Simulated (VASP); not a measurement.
A run of VASP 6.6.1 is set up as follows.

File INCAR:

```
SYSTEM = InP
  ALGO = Normal
  EDIFF = 1E-6
  ENCUT = 500
  GGA = RP
  GGA_COMPAT = .FALSE.
  ISIF = 2
  ISMEAR = 0
  LASPH = .TRUE.
  LCHARG = .FALSE.
  LREAL = .FALSE.
  LWAVE = .FALSE.
  NBANDS = 16
  NELM = 120
  PREC = Accurate
  SIGMA = 0.02
```

The input KPOINTS:

```
k-points
0
G
  8 8 8
  0 0 0
```

File POSCAR:

```
InP
1.0
    0.0000000000      3.0087820688      3.0087820688
    3.0087820688      0.0000000000      3.0087820688
    3.0087820688      3.0087820688      0.0000000000
In P
1 1
Direct
    0.0000000000      0.0000000000      0.0000000000
    0.7500000000      0.7500000000      0.7500000000
```

Potentials or basis: VASP PAW PBE potentials, release 64 (In_d, P).

Launch:

```bash
$ cat potpaw_PBE.64/In_d/POTCAR potpaw_PBE.64/P/POTCAR > POTCAR
$ mpirun -np 1 vasp_std > vasp.out
```

**Question.** Estimate the pressure.

**Answer.** -0.1 GPa.

**Question.** Estimate the band gap on the k mesh.

**Answer.** 0.41 eV.

Caveat: semilocal functionals underestimate gaps, and a narrow one can read as zero; the PAW data sets were made with another functional, which shifts forces and pressure a little; spin-orbit coupling is left out, which moves the levels of the heavy elements.

Cost: the RPBE single point behind this (2 atoms in its input) took 18 s on one MPI rank of Intel Xeon 8481C. The host was shared, so the time is rough.
